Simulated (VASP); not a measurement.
# CdS (P6_3/mmc) in VASP: settings compared, part 2 of 2

VASP 6.6.1.

**3. Vibrations by perturbation theory, PBEsol**

This run uses another cell than the first one, of 20.00 Å³/atom.

Contents of INCAR:

```
SYSTEM = CdS
  PREC = Accurate
  ENCUT = 520
  EDIFF = 1E-8
  ISMEAR = 0
  SIGMA = 0.01
  LREAL = .FALSE.
  LASPH = .TRUE.
  NELM = 100
  ALGO = Normal
  ISIF = 2
  LWAVE = .FALSE.
  LCHARG = .FALSE.
  GGA = PS
  NBANDS = 26
  IBRION = 8
  NSW = 1
  LEPSILON = .TRUE.
```

Contents of KPOINTS:

```
Automatic mesh
0
G
  6 6 4
  0 0 0
```

Contents of POSCAR:

```
CdS
1.0
    3.8091917370      0.0000000000      0.0000000000
   -1.9045958685      3.2988568121      0.0000000000
    0.0000000000      0.0000000000      6.3649212584
Cd S
2 2
Direct
    0.0000000000      0.0000000000      0.0000000000
    0.0000000000      0.0000000000      0.5000000000
    0.3333333333      0.6666666667      0.2500000000
    0.6666666667      0.3333333333      0.7500000000
```

Potentials or basis: VASP PAW PBE potentials, release 64 (Cd, S).

The run is started by

```console
$ cat potpaw_PBE.64/Cd/POTCAR potpaw_PBE.64/S/POTCAR > POTCAR
$ mpirun -np 1 vasp_std > vasp.out
```

OUTCAR:

```text
SYSTEM = CdS
   PREC = Accurate
   ENCUT = 520
   EDIFF = 1E-8
   ISMEAR = 0
   LREAL = .FALSE.
   LASPH = .TRUE.
   NELM = 100
   ISIF = 2
   GGA = PS
   IBRION = 8
   NSW = 1
   LEPSILON = .TRUE.

 ion  position               nearest neighbor table
   1  0.000  0.000  0.000-   3 2.71   4 2.71   3 2.71   4 2.71   4 2.71   3 2.71   2 3.18   2 3.18

   2  0.000  0.000  0.500-   3 2.71   4 2.71   3 2.71   4 2.71   4 2.71   3 2.71   1 3.18   1 3.18

   3  0.333  0.667  0.250-   1 2.71   2 2.71   1 2.71   2 2.71   1 2.71   2 2.71
   4  0.667  0.333  0.750-   1 2.71   2 2.71   1 2.71   2 2.71   1 2.71   2 2.71

  LATTYP: Found a hexagonal cell.
 ALAT       =     3.8091917370
 C/A-ratio  =     1.6709374843

  Lattice vectors:

 A1 = (   3.8091917370,   0.0000000000,   0.0000000000)
 A2 = (  -1.9045958685,   3.2988568121,   0.0000000000)
 A3 = (   0.0000000000,   0.0000000000,   6.3649212584)

Analysis of symmetry for initial positions (statically):
=====================================================================
 Subroutine PRICEL returns:
 Original cell was already a primitive cell.

 Routine SETGRP: Setting up the symmetry group for a
 hexagonal supercell.

 Subroutine GETGRP returns: Found 24 space group operations
[... 913 lines left out ...]
  x     0.00000     0.00000     0.00000    -0.22915     0.00000     0.00000
  y    -0.22915     0.22915     0.00000     0.00000     0.00000     0.00000
  z     0.00000    -0.00000     0.00000     0.00000    -0.00000     0.00000

 SECOND DERIVATIVES (NOT SYMMETRIZED)
 ------------------------------------
               1X          1Y          1Z          2X          2Y          2Z          3X          3Y          3Z          4X          4Y          4Z
  1X    -1.969746    0.000000    0.000000   -0.348234    0.000000    0.000000    1.158990    0.000000    0.000000    1.158990    0.000000    0.000000
  1Y     0.000000   -1.969746    0.000000    0.000000   -0.348234    0.000000    0.000000    1.158990    0.000000    0.000000    1.158990    0.000000
  1Z     0.000000    0.000000   -6.646790    0.000000    0.000000    4.926017   -0.000000    0.000000    0.860387    0.000000    0.000000    0.860387
  2X    -0.348234    0.000000    0.000000   -1.969746    0.000000    0.000000    1.158990    0.000000    0.000000    1.158990    0.000000    0.000000
  2Y     0.000000   -0.348234    0.000000    0.000000   -1.969746    0.000000    0.000000    1.158990    0.000000    0.000000    1.158990    0.000000
  2Z     0.000000    0.000000    4.926017    0.000000    0.000000   -6.646790    0.000000    0.000000    0.860387   -0.000000   -0.000000    0.860387
  3X     1.142491    0.000000    0.000000    1.142491    0.000000    0.000000   -2.833195    0.000000    0.000000    0.548214    0.000000    0.000000
  3Y     0.000000    1.142491    0.000000    0.000000    1.142491   -0.000000   -0.000000   -2.833195    0.000000    0.000000    0.548214    0.000000
  3Z     0.000000    0.000000    0.842054    0.000000   -0.000000    0.842054    0.000000    0.000000   -5.032671    0.000000    0.000000    3.348563
  4X     1.142491    0.000000    0.000000    1.142491    0.000000    0.000000    0.548214    0.000000    0.000000   -2.833195    0.000000    0.000000
  4Y     0.000000    1.142491    0.000000    0.000000    1.142491   -0.000000    0.000000    0.548214    0.000000   -0.000000   -2.833195    0.000000
  4Z     0.000000    0.000000    0.842054    0.000000   -0.000000    0.842054    0.000000    0.000000    3.348563    0.000000    0.000000   -5.032671

 Eigenvectors and eigenvalues of the dynamical matrix
 ----------------------------------------------------

   1 f  =    7.992494 THz    50.218320 2PiTHz  266.600896 cm-1    33.054284 meV
             X         Y         Z           dx          dy          dz
      0.000000  0.000000  0.000000    -0.000000   -0.000000   -0.000000
      0.000000  0.000000  3.182461    -0.000000   -0.000000   -0.000000
     -0.000000  2.199238  1.591230    -0.000000   -0.000000   -0.707107
      1.904596  1.099619  4.773691     0.000000    0.000000    0.707107
[... 71 lines left out ...]
  12 f/i=    0.018329 THz     0.115167 2PiTHz    0.611405 cm-1     0.075804 meV
             X         Y         Z           dx          dy          dz
      0.000000  0.000000  0.000000     0.000000   -0.000000   -0.622215
      0.000000  0.000000  3.182461     0.000000   -0.000000   -0.622215
     -0.000000  2.199238  1.591230     0.000000   -0.000000   -0.335930
      1.904596  1.099619  4.773691     0.000000   -0.000000   -0.335930

--------------------------------------------------------------------------------------------------------

 MACROSCOPIC STATIC DIELECTRIC TENSOR IONIC CONTRIBUTION
 ------------------------------------------------------
          17.413265    -0.000000     0.000000
          -0.000000    17.413265     0.000000
           0.000000     0.000000    25.258209
 ------------------------------------------------------

 ELASTIC MODULI CONTR FROM IONIC RELAXATION (kBar)
 Direction    XX          YY          ZZ          XY          YZ          ZX
 --------------------------------------------------------------------------------
 XX          -0.6222      0.6222      0.0000      0.0000     -0.0000      0.0000
 YY           0.6222     -0.6222     -0.0000     -0.0000      0.0000      0.0000
 ZZ           0.0000     -0.0000     -0.0000     -0.0000      0.0000      0.0000
 XY           0.0000     -0.0000     -0.0000     -0.6222     -0.0000      0.0000
 YZ          -0.0000      0.0000      0.0000     -0.0000     -0.0000      0.0000
 ZX           0.0000      0.0000      0.0000      0.0000      0.0000      0.0000
 --------------------------------------------------------------------------------

 PIEZOELECTRIC TENSOR IONIC CONTR  for field in x, y, z        (C/m^2)
          XX          YY          ZZ          XY          YZ          ZX
  --------------------------------------------------------------------------------
  x    -0.00000     0.00000     0.00000    -0.00000     0.00000     0.00000
  y     0.00000    -0.00000    -0.00000     0.00000     0.00000     0.00000
  z     0.00000    -0.00000    -0.00000     0.00000    -0.00000     0.00000
```

OSZICAR:

```text
N       E                     dE             d eps       ncg     rms          rms(c)
DAV:   1     0.257279254519E+03    0.25728E+03   -0.18392E+04  1100   0.132E+03
DAV:   2    -0.760307444747E+00   -0.25804E+03   -0.24678E+03  1234   0.333E+02
DAV:   3    -0.140544346746E+02   -0.13294E+02   -0.13224E+02  1294   0.765E+01
[... 195 lines left out ...]
RMM:   7    -0.123145262661E+00   -0.29743E-05   -0.77337E-08  2047   0.102E-03    0.572E-04
RMM:   8    -0.123146696836E+00   -0.14342E-05   -0.80138E-08  1955   0.197E-04    0.221E-04
RMM:   9    -0.123146893183E+00   -0.19635E-06    0.96733E-09  2073   0.116E-04    0.488E-05
RMM:  10    -0.123146761444E+00    0.13174E-06   -0.15976E-08  2106   0.329E-05    0.224E-05
RMM:  11    -0.123146803555E+00   -0.42111E-07   -0.18253E-08  2050   0.106E-05    0.522E-06
RMM:  12    -0.123146799251E+00    0.43041E-08    0.18708E-08  1866   0.242E-06    0.927E-07
 Linear response finished
```

Wall time 10 min (1 thread of Intel Xeon Platinum 8488C (Sapphire Rapids), shared host); peak memory 0.42 GiB.

What came out:

* Electronic dielectric tensor (diagonal): 11.04, 11.04, 10.63
* Born charges (mean of the diagonal): Cd +3.01; S -3.01 e
* Highest phonon frequency at Γ, LO-TO splitting left out: 267 cm⁻¹

Phonon frequencies in cm⁻¹ (negative: imaginary):
| q point | frequencies |
| --- | --- |
| (0.000, 0.000, 0.000) | -1 0 0 63 63 136 158 158 167 169 169 267 |

Electronic dielectric tensor:
```
11.04  0.00  0.00
 0.00 11.04  0.00
 0.00  0.00 10.63
```

Born effective charge tensors (e):
atom 1, Cd
```
2.98 0.00 0.00
0.00 2.98 0.00
0.00 0.00 3.08
```
atom 2, Cd
```
2.98 0.00 0.00
0.00 2.98 0.00
0.00 0.00 3.08
```
atom 3, S
```
-2.98  0.00  0.00
 0.00 -2.98  0.00
 0.00  0.00 -3.08
```
atom 4, S
```
-2.98  0.00  0.00
 0.00 -2.98  0.00
 0.00  0.00 -3.08
```

Caveat: the PAW data sets were made with another functional, which shifts forces and pressure a little.
